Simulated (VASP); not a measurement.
# GaAgI3 (P6/mmm) in VASP: notebook

Runs on GaAgI3. Level: PBE. Tasks: single point.

Program: VASP 6.6.1. These are calculated values, not measurements. Logs are shortened: lines on timing, memory, paths and dates and some standing lists are left out, and cuts for length are marked.

### 1 The cell of the first run

It takes space group P6/mmm (No. 191, hexagonal). The conventional cell has a = 6.785 Å, b = 6.785 Å, c = 5.139 Å, α = 90.00°, β = 90.00°, γ = 120.00°. Within 3.4 Å of Ga (site symmetry 6/mmm) lie 2 Ag at 2.57 Å. Ag (site symmetry 6/mmm) has 2 Ga at 2.57 Å and 6 I at 3.39 Å within 3.4 Å. Within 4.5 Å of I (site symmetry mmm) lie 4 I at 3.39 Å and 2 Ag at 3.39 Å and 4 Ga at 4.26 Å.

The cell was generated, and may not be a known phase.

### 2 Single point, PBE

Input file INCAR:

```
PREC = Accurate
ENCUT = 500
EDIFF = 1E-6
ISMEAR = 0
SIGMA = 0.15
LREAL = F
LASPH = T
NELM = 120
ALGO = Normal
ISIF = 2
LWAVE = F
LCHARG = F
GGA = PE
NBANDS = 30
GGA_COMPAT = F
```

Input file KPOINTS:

```
regular mesh
0
Gamma
  3 3 2
```

Input file POSCAR:

```
GaAgI3
1.0
    6.7849704335     -0.0000000034      0.0000000000
   -3.3924852138      5.8759567610      0.0000000000
    0.0000000000      0.0000000000      5.1394397537
Ga Ag I
1 1 3
Direct
    0.0000000000      0.0000000000      0.0000000000
    0.0000000000      0.0000000000      0.5000000000
    0.5000000000      0.0000000000      0.5000000000
    0.0000000000      0.5000000000      0.5000000000
    0.5000000000      0.5000000000      0.5000000000
```

Potentials or basis: VASP PAW PBE potentials, release 64 (Ga_d, Ag, I).

Run with:

```
$ cat potpaw_PBE.64/Ga_d/POTCAR potpaw_PBE.64/Ag/POTCAR potpaw_PBE.64/I/POTCAR > POTCAR
$ mpirun -np 1 vasp_std > vasp.out
```

OUTCAR:

```text
PREC = Accurate
   ENCUT = 500
   EDIFF = 1E-6
   ISMEAR = 0
   LREAL = F
   LASPH = T
   NELM = 120
   ISIF = 2
   GGA = PE

 ion  position               nearest neighbor table
   1  0.000  0.000  0.000-   2 2.57   2 2.57
   2  0.000  0.000  0.500-   1 2.57   1 2.57   4 3.39   4 3.39   5 3.39   5 3.39   3 3.39   3 3.39

   3  0.500  0.000  0.500-   5 3.39   5 3.39   4 3.39   4 3.39   2 3.39   2 3.39
   4  0.000  0.500  0.500-   2 3.39   2 3.39   3 3.39   3 3.39   5 3.39   5 3.39
   5  0.500  0.500  0.500-   3 3.39   3 3.39   2 3.39   2 3.39   4 3.39   4 3.39

  LATTYP: Found a hexagonal cell.
 ALAT       =     6.7849704335
 C/A-ratio  =     0.7574741562

  Lattice vectors:

 A1 = (   6.7849704335,  -0.0000000034,   0.0000000000)
 A2 = (  -3.3924852138,   5.8759567610,   0.0000000000)
 A3 = (   0.0000000000,   0.0000000000,   5.1394397537)

Analysis of symmetry for initial positions (statically):
=====================================================================
 Subroutine PRICEL returns:
 Original cell was already a primitive cell.

 Routine SETGRP: Setting up the symmetry group for a
 hexagonal supercell.

 Subroutine GETGRP returns: Found 24 space group operations
 (whereof 24 operations were pure point group operations)
 out of a pool of 24 trial point group operations.

The static configuration has the point symmetry D_6h.

Analysis of symmetry for dynamics (positions and initial velocities):
=====================================================================
 Subroutine PRICEL returns:
 Original cell was already a primitive cell.

 Routine SETGRP: Setting up the symmetry group for a
 hexagonal supercell.

 Subroutine GETGRP returns: Found 24 space group operations
 (whereof 24 operations were pure point group operations)
 out of a pool of 24 trial point group operations.

The dynamic configuration has the point symmetry D_6h.

 Subroutine INISYM returns: Found 24 space group operations
 (whereof 24 operations are pure point group operations),
 and found     1 'primitive' translations

----------------------------------------------------------------------------------------

                                     Primitive cell

  volume of cell :     204.9002

  direct lattice vectors                    reciprocal lattice vectors
     6.784970433 -0.000000003  0.000000000     0.147384577  0.085092525  0.000000000
    -3.392485214  5.875956761  0.000000000     0.000000000  0.170185051  0.000000000
     0.000000000  0.000000000  5.139439754     0.000000000  0.000000000  0.194573737

  length of vectors
     6.784970433  6.784970433  5.139439754     0.170185051  0.170185051  0.194573737

  position of ions in fractional coordinates (direct lattice)
     0.000000000  0.000000000  0.000000000
     0.000000000  0.000000000  0.500000000
     0.500000000  0.000000000  0.500000000
     0.000000000  0.500000000  0.500000000
     0.500000000  0.500000000  0.500000000

  ion indices of the primitive-cell ions
   primitive index   ion index
                 1           1
                 2           2
                 3           3
                 4           4
                 5           5

----------------------------------------------------------------------------------------

 KPOINTS: regular mesh

Automatic generation of k-mesh.
 Grid dimensions read from file:
 generate k-points for:    3    3    2

 Generating k-lattice:

  Cartesian coordinates                     Fractional coordinates (reciprocal lattice)
     0.049128192  0.028364175  0.000000000     0.333333333  0.000000000  0.000000000
     0.000000000  0.056728350  0.000000000     0.000000000  0.333333333  0.000000000
     0.000000000  0.000000000  0.097286869     0.000000000  0.000000000  0.500000000

  Length of vectors
     0.056728350  0.056728350  0.097286869

  Shift w.r.t. Gamma in fractional coordinates (k-lattice)
     0.000000000  0.000000000  0.000000000

 Subroutine IBZKPT returns following result:
 ===========================================

 Found      6 irreducible k-points:

 Following reciprocal coordinates:
            Coordinates               Weight
  0.000000  0.000000  0.000000      1.000000
  0.333333  0.000000  0.000000      6.000000
  0.333333  0.333333  0.000000      2.000000
  0.000000  0.000000  0.500000      1.000000
  0.333333  0.000000  0.500000      6.000000
  0.333333  0.333333  0.500000      2.000000
   k-points           NKPTS =      6   k-points in BZ     NKDIM =      6   number of bands    NBANDS=     30
   number of dos      NEDOS =    301   number of ions     NIONS =      5
   total plane-waves  NPLWV = 100000
   dimension x,y,z NGX =    50 NGY =   50 NGZ =   40
   dimension x,y,z NGXF=   100 NGYF=  100 NGZF=   80
   ions per type =               1   1   3
   NGX,Y,Z   is equivalent  to a cutoff of  12.25, 12.25, 12.94 a.u.
   NGXF,Y,Z  is equivalent  to a cutoff of  24.50, 24.50, 25.88 a.u.
 SYSTEM =  unknown system
   PREC   = accura    normal or accurate (medium, high low for compatibility)
   ISTART =      0    job   : 0-new  1-cont  2-samecut
   ICHARG =      2    charge: 1-file 2-atom 10-const
   ISPIN  =      1    spin polarized calculation?
   LNONCOLLINEAR =      F non collinear calculations
   LSORBIT =      F    spin-orbit coupling
   LASPH  =      T    aspherical Exc in radial PAW
   ENCUT  =  500.0 eV  36.75 Ry    6.06 a.u.  12.37 12.37  9.37*2*pi/ulx,y,z
   NELM   =    120;   NELMIN=  2; NELMDL= -5     # of ELM steps
   EDIFF  = 0.1E-05   stopping-criterion for ELM
   LREAL  =      F    real-space projection
   EDIFFG = 0.1E-04   stopping-criterion for IOM
   NSW    =      0    number of steps for IOM
   IBRION =     -1    ionic relax: 0-MD 1-quasi-New 2-CG
   NFREE  =      0    steps in history (QN), initial steepest desc. (CG)
   ISIF   =      2    stress and relaxation
   ISYM   =      2    0-nonsym 1-usesym 2-fastsym
   POTIM  = 0.5000    time-step for ionic-motion
   TEBEG  =    0.0;   TEEND  =   0.0 temperature during run
   PSTRESS=    0.0 pullay stress
   NELECT =      45.0000    total number of electrons
   NUPDOWN=      -1.0000    fix difference up-down
   EMIN   =  10.00;   EMAX   =-10.00  energy-range for DOS
   EFERMI =   0.00;   METHOD = LEGACY
   ISMEAR =     0;   SIGMA  =   0.15  broadening in eV -4-tet -1-fermi 0-gaus
   EFERMI_NEDOS =   21; number of points for ismear=-14 and -15
   IALGO  =     38    algorithm
   IMIX   =      4    mixing-type and parameters
     AMIX     =   0.40;   BMIX     =  1.00
     AMIX_MAG =   1.60;   BMIX_MAG =  1.00
  volume/ion in A,a.u.               =      40.98       276.55
  Fermi-wavevector in a.u.,A,eV,Ry     =   0.987715  1.866510 13.273579  0.975581
  Thomas-Fermi vector in A             =   2.119189
   LORBIT       =      0    0 simple, 1 ext, 2 COOP (PROOUT), +10 PAW based schemes
   GGA     = PE    functional components
   LHFCALC =     F    Hartree Fock is set to
   AEXX    =    0.0000 exact exchange contribution
   IVDW    =     0    specifies the selected vdW correction
   LEPSILON=     F    determine dielectric tensor
   LRPA    =     F    only Hartree local field effects (RPA)
 non-spin polarized calculation
 Gauss-broadening in eV      SIGMA  =   0.15
  energy-cutoff  :      500.00
  volume of cell :      204.90
 maximum number of plane-waves:      5299
 NGX is ok and might be reduce to    50

 number of electron      44.9999994 magnetization

 Free energy of the ion-electron system (eV)
  ---------------------------------------------------
  ext. energy  EPLUGINS =         0.00000000
  ---------------------------------------------------
  free energy    TOTEN  =        -8.87158430 eV

  energy without entropy =       -8.84697146  energy(sigma->0) =       -8.85927788

 E-fermi :   2.5245     XC(G=0):  -7.7295

 val. band max:        2.3704204804   @ k =   0.0000   0.0000   0.5000
 cond. band min:       2.6640106709   @ k =   0.3333   0.3333   0.0000
 fundamental gap:      0.2935901905
 Fermi energy:         2.5244982773

 k-point     1 :       0.0000    0.0000    0.0000
  band No.  band energies     occupation
      1     -13.5952      2.00000
      2     -13.5952      2.00000
      3     -13.5527      2.00000
      4     -13.5179      2.00000
      5     -13.5179      2.00000
      6     -10.7590      2.00000
[... 22 lines left out ...]
     29       8.5671      0.00000
     30       8.5895      0.00000

 k-point     2 :       0.3333    0.0000    0.0000
  band No.  band energies     occupation
      1     -13.5952      2.00000
      2     -13.5951      2.00000
      3     -13.5527      2.00000
      4     -13.5179      2.00000
      5     -13.5179      2.00000
      6     -10.5083      2.00000
[... 22 lines left out ...]
     29       7.9211      0.00000
     30       9.0031      0.00000

 k-point     3 :       0.3333    0.3333    0.0000
  band No.  band energies     occupation
      1     -13.5951      2.00000
      2     -13.5951      2.00000
      3     -13.5527      2.00000
      4     -13.5179      2.00000
      5     -13.5179      2.00000
      6     -10.1352      2.00000
[... 22 lines left out ...]
     29       7.5961      0.00000
     30       9.0731      0.00000

 k-point     4 :       0.0000    0.0000    0.5000
  band No.  band energies     occupation
      1     -13.5950      2.00000
      2     -13.5950      2.00000
      3     -13.5213      2.00000
      4     -13.5144      2.00000
      5     -13.5144      2.00000
      6     -10.7265      2.00000
[... 22 lines left out ...]
     29       9.3825      0.00000
     30       9.4718      0.00000

 k-point     5 :       0.3333    0.0000    0.5000
  band No.  band energies     occupation
      1     -13.5950      2.00000
      2     -13.5950      2.00000
      3     -13.5213      2.00000
      4     -13.5145      2.00000
      5     -13.5144      2.00000
      6     -10.4783      2.00000
[... 22 lines left out ...]
     29       8.6989      0.00000
     30       8.9978      0.00000

 k-point     6 :       0.3333    0.3333    0.5000
  band No.  band energies     occupation
      1     -13.5950      2.00000
      2     -13.5950      2.00000
      3     -13.5213      2.00000
      4     -13.5145      2.00000
      5     -13.5145      2.00000
      6     -10.1086      2.00000
[... 22 lines left out ...]
     29       8.2823      0.00000
     30       8.2823      0.00000

------------------------ aborting loop because EDIFF is reached ----------------------------------------

  FORCE on cell =-STRESS in cart. coord.  units (eV):
  Direction    XX          YY          ZZ          XY          YZ          ZX
  --------------------------------------------------------------------------------------
  -------------------------------------------------------------------------------------
  Total        0.2787873      0.2787873      0.1000806      0.0000000     -0.0000000     -0.0000000
  in kB        2.1799234      2.1799234      0.7825612      0.0000000     -0.0000000     -0.0000000
  external PRESSURE =       1.7141360 kB  Pullay stress =       0.0000000 kB

 VOLUME and BASIS-vectors are now :
 -----------------------------------------------------------------------------
  energy-cutoff  :      500.00
  volume of cell :      204.90
      direct lattice vectors                 reciprocal lattice vectors
     6.784970433 -0.000000003  0.000000000     0.147384577  0.085092525  0.000000000
    -3.392485214  5.875956761  0.000000000     0.000000000  0.170185051  0.000000000
     0.000000000  0.000000000  5.139439754     0.000000000  0.000000000  0.194573737

 POSITION                                       TOTAL-FORCE (eV/Angst)
 -----------------------------------------------------------------------------------
      0.00000      0.00000      0.00000         0.000000      0.000000      0.000000
      0.00000      0.00000      2.56972        -0.000000      0.000000      0.000000
      3.39249     -0.00000      2.56972         0.000000      0.000000      0.000000
     -1.69624      2.93798      2.56972        -0.000000      0.000000      0.000000
      1.69624      2.93798      2.56972        -0.000000      0.000000      0.000000
 -----------------------------------------------------------------------------------
    total drift:                                0.000000      0.000000      0.000000

  FREE ENERGIE OF THE ION-ELECTRON SYSTEM (eV)
  ---------------------------------------------------
  free  energy   TOTEN  =        -8.8715842956 eV

  energy  without entropy=       -8.8469714553  energy(sigma->0) =       -8.85927788
```

It took 39 s on 1 thread of Intel Xeon (Emerald Rapids), shared host; peak memory 0.31 GiB.

Results:

| Property | Result |
| --- | --- |
| Free energy | -8.8716 eV |
| Pressure | 0.2 GPa |
| Band gap on the k mesh | zero (an odd number of electrons rules out a gap without spin polarisation) |

Caveat: the k points lie up to 0.61 Å⁻¹ apart, too coarse for converged energies and pressures of a metal; spin-orbit coupling is left out, which moves the levels of the heavy elements; an odd number of electrons without spin polarisation forces a metal; a magnetic or distorted state may lie lower.

### 3 Single point, PBE

This run uses another cell than the first one, of 39.68 Å³/atom.

Input file INCAR:

```
PREC = Accurate
ENCUT = 500
EDIFF = 1E-6
ISMEAR = 0
SIGMA = 0.15
LREAL = False
LASPH = True
NELM = 120
ALGO = Normal
ISIF = 2
LWAVE = False
LCHARG = False
GGA = PE
NBANDS = 30
GGA_COMPAT = False
```

KPOINTS is that of step 2.

Input file POSCAR:

```
GaAgI3
1.0
    6.7252685160      0.0000000036      0.0000000000
   -3.3626342611      5.8242533803      0.0000000000
    0.0000000000      0.0000000000      5.0645200653
Ga Ag I
1 1 3
Direct
    0.0000000000      0.0000000000      0.0000000000
    0.0000000000      0.0000000000      0.5000000000
    0.5000000000      0.0000000000      0.0000000000
    0.0000000000      0.5000000000      0.0000000000
    0.5000000000      0.5000000000      0.0000000000
```

Potentials or basis: VASP PAW PBE potentials, release 64 (Ga_d, Ag, I).

Run with:

```
$ cat potpaw_PBE.64/Ga_d/POTCAR potpaw_PBE.64/Ag/POTCAR potpaw_PBE.64/I/POTCAR > POTCAR
$ mpirun -np 1 vasp_std > vasp.out
```

Wall time 44 s (1 thread of Intel Xeon (Emerald Rapids), shared host); peak memory 0.31 GiB.

The run converged. Its results:

```
Free energy            : -9.3136 eV
Pressure               : 0.2 GPa
Band gap on the k mesh : zero (an odd number of electrons rules out a gap without spin polarisation)
```

Stress tensor (GPa, compression positive):
```
0.21 0.00 0.00
0.00 0.21 0.00
0.00 0.00 0.08
```

Levels at points of the mesh, in eV from the Fermi level:
| k point | band 20 | band 21 | band 22 | band 23 | band 24 | band 25 |
| --- | --- | --- | --- | --- | --- | --- |
| (0.00, 0.00, 0.00) | -0.91 | 0.08 | 0.87 | 0.87 | 1.28 | 2.34 |
| (0.00, 0.00, 0.50) | -1.25 | -0.28 | 0.11 | 0.96 | 0.96 | 3.58 |

Caveat: the k points lie up to 0.62 Å⁻¹ apart, too coarse for converged energies and pressures of a metal; spin-orbit coupling is left out, which moves the levels of the heavy elements; an odd number of electrons without spin polarisation forces a metal; a magnetic or distorted state may lie lower.

The gap in the log of VASP goes by the Fermi energy; the results here count the filled bands.